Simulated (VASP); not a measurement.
# TaSnO (P4mm) in VASP: relaxation of cell and atoms with PBE

Aim: the relaxation of cell and atoms of TaSnO with PBE.

All numbers are computed with VASP 6.6.1; they aren't measurements. Logs are shortened: lines on timing, memory, paths and dates and some standing lists are left out, and cuts for length are marked.

### Step 1. The cell of the first run

Symmetry: P4mm, No. 99, tetragonal system. The conventional cell has a = 3.486 Å, b = 3.486 Å, c = 4.467 Å, α = 90.00°, β = 90.00°, γ = 90.00°. Ta (site symmetry 4mm) has 1 O at 1.63 Å within 2.2 Å. Within 4.1 Å of Sn (site symmetry 4mm) lie 8 O at 2.78 to 4.02 Å and 8 Ta at 2.91 to 3.83 Å and 4 Sn at 3.49 Å. O (site symmetry 4mm) has 1 Ta at 1.63 Å within 2.2 Å.

The cell was generated, and may not be a known phase.

### Step 2. Relaxation of cell and atoms, PBE

Input file INCAR:

```
ALGO = Normal ; EDIFF = 1E-7
EDIFFG = -0.08 ; ENCUT = 600
GGA = PE ; IBRION = 2
ISIF = 3 ; ISMEAR = 0
LASPH = True ; LCHARG = False
LREAL = False ; LWAVE = False
NELM = 60 ; NSW = 36
PREC = Accurate ; SIGMA = 0.2
```

Input file KPOINTS:

```
k-points
0
Gamma
  6 6 5
```

Input file POSCAR:

```
TaSnO
1.0
    3.4858572300      0.0000000000      0.0000000000
    0.0000000000      3.4858572300      0.0000000000
    0.0000000000      0.0000000000      4.4666886100
Ta Sn O
1 1 1
Direct
    0.0000000000      0.0000000000      0.0634761900
    0.5000000000      0.5000000000      0.4083447100
    0.0000000000      0.0000000000      0.6977691900
```

Potentials or basis: VASP PAW PBE potentials, release 64 (Ta_pv, Sn_d, O).

Command:

```sh
$ cat potpaw_PBE.64/Ta_pv/POTCAR potpaw_PBE.64/Sn_d/POTCAR potpaw_PBE.64/O/POTCAR > POTCAR
$ mpirun -np 1 vasp_std > vasp.out
```

OUTCAR:

```text
EDIFF = 1E-7
   EDIFFG = -0.08
   ENCUT = 600
   GGA = PE
   IBRION = 2
   ISIF = 3
   ISMEAR = 0
   LASPH = True
   LREAL = False
   NELM = 60
   NSW = 36
   PREC = Accurate

 ion  position               nearest neighbor table
   1  0.000  0.000  0.063-   3 1.63   2 2.91   2 2.91   2 2.91   2 2.91
   2  0.500  0.500  0.408-   3 2.78   3 2.78   3 2.78   3 2.78   1 2.91   1 2.91   1 2.91   1 2.91

   3  0.000  0.000  0.698-   1 1.63   2 2.78   2 2.78   2 2.78   2 2.78

  LATTYP: Found a simple tetragonal cell.
 ALAT       =     3.4858572300
 C/A-ratio  =     1.2813745129

  Lattice vectors:

 A1 = (   3.4858572300,   0.0000000000,   0.0000000000)
 A2 = (   0.0000000000,   3.4858572300,   0.0000000000)
 A3 = (   0.0000000000,   0.0000000000,   4.4666886100)

Analysis of symmetry for initial positions (statically):
=====================================================================
 Subroutine PRICEL returns:
 Original cell was already a primitive cell.

 Routine SETGRP: Setting up the symmetry group for a
 simple tetragonal supercell.

 Subroutine GETGRP returns: Found  8 space group operations
 (whereof  8 operations were pure point group operations)
 out of a pool of 16 trial point group operations.

The static configuration has the point symmetry C_4v.

Analysis of symmetry for dynamics (positions and initial velocities):
=====================================================================
 Subroutine PRICEL returns:
 Original cell was already a primitive cell.

 Routine SETGRP: Setting up the symmetry group for a
 simple tetragonal supercell.

 Subroutine GETGRP returns: Found  8 space group operations
 (whereof  8 operations were pure point group operations)
 out of a pool of 16 trial point group operations.

The dynamic configuration has the point symmetry C_4v.

 Subroutine INISYM returns: Found  8 space group operations
 (whereof  8 operations are pure point group operations),
 and found     1 'primitive' translations

----------------------------------------------------------------------------------------

                                     Primitive cell

  volume of cell :      54.2756

  direct lattice vectors                    reciprocal lattice vectors
     3.485857230  0.000000000  0.000000000     0.286873482  0.000000000  0.000000000
     0.000000000  3.485857230  0.000000000     0.000000000  0.286873482  0.000000000
     0.000000000  0.000000000  4.466688610     0.000000000  0.000000000  0.223879497

  length of vectors
     3.485857230  3.485857230  4.466688610     0.286873482  0.286873482  0.223879497

  position of ions in fractional coordinates (direct lattice)
     0.000000000  0.000000000  0.063476190
     0.500000000  0.500000000  0.408344710
     0.000000000  0.000000000  0.697769190

  ion indices of the primitive-cell ions
   primitive index   ion index
                 1           1
                 2           2
                 3           3

----------------------------------------------------------------------------------------

 KPOINTS: k-points

Automatic generation of k-mesh.
 Grid dimensions read from file:
 generate k-points for:    6    6    5

 Generating k-lattice:

  Cartesian coordinates                     Fractional coordinates (reciprocal lattice)
     0.047812247  0.000000000  0.000000000     0.166666667  0.000000000  0.000000000
     0.000000000  0.047812247  0.000000000     0.000000000  0.166666667  0.000000000
     0.000000000  0.000000000  0.044775899     0.000000000  0.000000000  0.200000000

  Length of vectors
     0.047812247  0.047812247  0.044775899

  Shift w.r.t. Gamma in fractional coordinates (k-lattice)
     0.000000000  0.000000000  0.000000000

 Subroutine IBZKPT returns following result:
 ===========================================

 Found     30 irreducible k-points:

 Following reciprocal coordinates:
            Coordinates               Weight
  0.000000  0.000000  0.000000      1.000000
  0.166667  0.000000  0.000000      4.000000
  0.333333  0.000000  0.000000      4.000000
  0.500000  0.000000  0.000000      2.000000
  0.166667  0.166667  0.000000      4.000000
  0.333333  0.166667  0.000000      8.000000
[... 16 lines left out ...]
  0.333333  0.000000  0.400000      8.000000
  0.500000  0.000000  0.400000      4.000000
 [... further k-points ...]
   k-points           NKPTS =     30   k-points in BZ     NKDIM =     30   number of bands    NBANDS=     19
   number of dos      NEDOS =    301   number of ions     NIONS =      3
   total plane-waves  NPLWV =  28224
   dimension x,y,z NGX =    28 NGY =   28 NGZ =   36
   dimension x,y,z NGXF=    56 NGYF=   56 NGZF=   72
   ions per type =               1   1   1
   NGX,Y,Z   is equivalent  to a cutoff of  13.35, 13.35, 13.40 a.u.
   NGXF,Y,Z  is equivalent  to a cutoff of  26.71, 26.71, 26.80 a.u.
 SYSTEM =  unknown system
   PREC   = accura    normal or accurate (medium, high low for compatibility)
   ISTART =      0    job   : 0-new  1-cont  2-samecut
   ICHARG =      2    charge: 1-file 2-atom 10-const
   ISPIN  =      1    spin polarized calculation?
   LNONCOLLINEAR =      F non collinear calculations
   LSORBIT =      F    spin-orbit coupling
   LASPH  =      T    aspherical Exc in radial PAW
   ENCUT  =  600.0 eV  44.10 Ry    6.64 a.u.   6.96  6.96  8.92*2*pi/ulx,y,z
   NELM   =     60;   NELMIN=  2; NELMDL= -5     # of ELM steps
   EDIFF  = 0.1E-06   stopping-criterion for ELM
   LREAL  =      F    real-space projection
   EDIFFG = -.8E-01   stopping-criterion for IOM
   NSW    =     36    number of steps for IOM
   IBRION =      2    ionic relax: 0-MD 1-quasi-New 2-CG
   NFREE  =      1    steps in history (QN), initial steepest desc. (CG)
   ISIF   =      3    stress and relaxation
   ISYM   =      2    0-nonsym 1-usesym 2-fastsym
   POTIM  = 0.5000    time-step for ionic-motion
   TEBEG  =    0.0;   TEEND  =   0.0 temperature during run
   PSTRESS=    0.0 pullay stress
   NELECT =      31.0000    total number of electrons
   NUPDOWN=      -1.0000    fix difference up-down
   EMIN   =  10.00;   EMAX   =-10.00  energy-range for DOS
   EFERMI =   0.00;   METHOD = LEGACY
   ISMEAR =     0;   SIGMA  =   0.20  broadening in eV -4-tet -1-fermi 0-gaus
   EFERMI_NEDOS =   21; number of points for ismear=-14 and -15
   IALGO  =     38    algorithm
   IMIX   =      4    mixing-type and parameters
     AMIX     =   0.40;   BMIX     =  1.00
     AMIX_MAG =   1.60;   BMIX_MAG =  1.00
  volume/ion in A,a.u.               =      18.09       122.09
  Fermi-wavevector in a.u.,A,eV,Ry     =   1.358294  2.566803 25.102239  1.844963
  Thomas-Fermi vector in A             =   2.485140
   LORBIT       =      0    0 simple, 1 ext, 2 COOP (PROOUT), +10 PAW based schemes
   GGA     = PE    functional components
   LHFCALC =     F    Hartree Fock is set to
   AEXX    =    0.0000 exact exchange contribution
   IVDW    =     0    specifies the selected vdW correction
   LEPSILON=     F    determine dielectric tensor
   LRPA    =     F    only Hartree local field effects (RPA)
 conjugate gradient relaxation of ions
 non-spin polarized calculation
 Gauss-broadening in eV      SIGMA  =   0.20
  energy-cutoff  :      600.00
  volume of cell :       54.28
 maximum number of plane-waves:      1844
 NGX is ok and might be reduce to    28

--------------------------------------- Ionic step        1  -------------------------------------------

 number of electron      30.9999999 magnetization

 Free energy of the ion-electron system (eV)
  ---------------------------------------------------
  ext. energy  EPLUGINS =         0.00000000
  ---------------------------------------------------
  free energy    TOTEN  =       -21.14141406 eV

  energy without entropy =      -21.10387838  energy(sigma->0) =      -21.12264622

------------------------ aborting loop because EDIFF is reached ----------------------------------------

  FORCE on cell =-STRESS in cart. coord.  units (eV):
  Direction    XX          YY          ZZ          XY          YZ          ZX
  --------------------------------------------------------------------------------------
  -------------------------------------------------------------------------------------
  Total        3.4764270      3.4764270     16.2493439      0.0000000      0.0000000     -0.0000000
  in kB      102.6216100    102.6216100    479.6688812      0.0000000      0.0000000     -0.0000000
  external PRESSURE =     228.3040337 kB  Pullay stress =       0.0000000 kB
[... 92 lines left out ...]
  FREE ENERGIE OF THE ION-ELECTRON SYSTEM (eV)
  ---------------------------------------------------
  free  energy   TOTEN  =       -18.5207524047 eV

  energy  without entropy=      -18.4482610350  energy(sigma->0) =      -18.48450672

 E-fermi :   4.1442     XC(G=0):  -9.9127

 val. band max:        4.1397752917   @ k =   0.3333   0.0000   0.4000
 cond. band min:       4.1939187394   @ k =   0.3333   0.1667   0.4000
 fundamental gap:      0.0541434477
 Fermi energy:         4.1442234004

 k-point     1 :       0.0000    0.0000    0.0000
  band No.  band energies     occupation
      1     -31.6602      2.00000
      2     -31.2045      2.00000
      3     -31.2045      2.00000
      4     -17.0448      2.00000
      5     -17.0313      2.00000
      6     -16.9992      2.00000
[... 11 lines left out ...]
     18       5.5655      0.00000
     19       5.6942      0.00000
[... 489 lines left out ...]
      3     -31.1990      2.00000
      4     -17.0368      2.00000
      5     -17.0366      2.00000
      6     -17.0060      2.00000
[... 11 lines left out ...]
     18       5.6304      0.00000
     19       5.9452      0.00000

 [... further k-points ...]

[... ionic steps 4 to 30 ...]

--------------------------------------- Ionic step       31  -------------------------------------------

 number of electron      31.0000007 magnetization

------------------------ aborting loop because EDIFF is reached ----------------------------------------

  FORCE on cell =-STRESS in cart. coord.  units (eV):
  Direction    XX          YY          ZZ          XY          YZ          ZX
  --------------------------------------------------------------------------------------
  -------------------------------------------------------------------------------------
  Total       -0.0079782     -0.0079782     -0.0676284      0.0000000      0.0000000      0.0000000
  in kB       -0.2012328     -0.2012328     -1.7057695      0.0000000      0.0000000      0.0000000
  external PRESSURE =      -0.7027450 kB  Pullay stress =       0.0000000 kB
[... 59 lines left out ...]
  energy  without entropy=      -23.0316173907  energy(sigma->0) =      -23.04631773

--------------------------------------- Ionic step       33  -------------------------------------------

 number of electron      31.0000018 magnetization

 Free energy of the ion-electron system (eV)
  ---------------------------------------------------
  ext. energy  EPLUGINS =         0.00000000
  ---------------------------------------------------
  free energy    TOTEN  =       -23.06326668 eV

  energy without entropy =      -23.03278546  energy(sigma->0) =      -23.04802607

 E-fermi :   5.1069     XC(G=0): -10.1892

 val. band max:        4.9615974556   @ k =   0.5000   0.3333   0.0000
 cond. band min:       5.1124790139   @ k =   0.5000   0.1667   0.4000
 fundamental gap:      0.1508815582
 Fermi energy:         5.1069013691

 k-point     1 :       0.0000    0.0000    0.0000
  band No.  band energies     occupation
      1     -30.6611      2.00000
      2     -30.4058      2.00000
      3     -30.4058      2.00000
      4     -16.1442      2.00000
      5     -16.0843      2.00000
      6     -16.0602      2.00000
[... 11 lines left out ...]
     18       6.6515      0.00000
     19       6.6515      0.00000
[... 489 lines left out ...]
      3     -30.4031      2.00000
      4     -16.0926      2.00000
      5     -16.0768      2.00000
      6     -16.0681      2.00000
[... 11 lines left out ...]
     18       8.7280      0.00000
     19       9.0896      0.00000

 [... further k-points ...]

------------------------ aborting loop because EDIFF is reached ----------------------------------------

  FORCE on cell =-STRESS in cart. coord.  units (eV):
  Direction    XX          YY          ZZ          XY          YZ          ZX
  --------------------------------------------------------------------------------------
  -------------------------------------------------------------------------------------
  Total        0.1748409      0.1748409     -0.2148344      0.0000000      0.0000000     -0.0000000
  in kB        4.4248228      4.4248228     -5.4369654      0.0000000      0.0000000     -0.0000000
  external PRESSURE =       1.1375600 kB  Pullay stress =       0.0000000 kB
[... 18 lines left out ...]
  FREE ENERGIE OF THE ION-ELECTRON SYSTEM (eV)
  ---------------------------------------------------
  free  energy   TOTEN  =       -23.0632666818 eV

  energy  without entropy=      -23.0327854595  energy(sigma->0) =      -23.04802607

 reached required accuracy - stopping structural energy minimisation
```

Wall time 14 min (1 thread of Intel Xeon Platinum 8375C at 2.90GHz (Ice Lake), shared host); peak memory 0.21 GiB.

Results:

```
Free energy                           : -23.0633 eV
Relaxed volume                        : 21.10 Å³/atom
Relaxed cell                          : a = 4.048 Å, b = 4.048 Å, c = 3.863 Å, α = 90.00°, β = 90.00°, γ = 90.00°
Space group after relaxing (to 0.1 Å) : P4mm (No. 99)
Pressure after relaxing               : 0.1 GPa
Largest force after relaxing          : 0.039 eV/Å
Band gap on the k mesh                : zero (an odd number of electrons rules out a gap without spin polarisation)
```

Forces on the atoms (eV/Å):
```
Ta   0.000  0.000  0.039
Sn   0.000  0.000 -0.031
O    0.000  0.000 -0.008
```

Stress tensor (GPa, compression positive):
```
 0.44  0.00  0.00
 0.00  0.44  0.00
 0.00  0.00 -0.54
```

Final structure:
```yaml
crystal:
  lattice:
    - [4.04799, 0.00000, 0.00000]
    - [0.00000, 4.04799, 0.00000]
    - [0.00000, 0.00000, 3.86348]
  atoms:
    - { symbol: Ta, position: [0.00000, 0.00000, 0.21577] }
    - { symbol: Sn, position: [0.50000, 0.50000, 0.23525] }
    - { symbol: O, position: [0.00000, 0.00000, 0.71856] }
```

Caveat: the volume moved by over 15 % at a fixed basis, so the end points are rough; spin-orbit coupling is left out, which moves the levels of the heavy elements; the relaxation stopped at a loose force limit of 0.08 eV/Å, so its end isn't a converged minimum.

The gap in the log of VASP goes by the Fermi energy; the results here count the filled bands.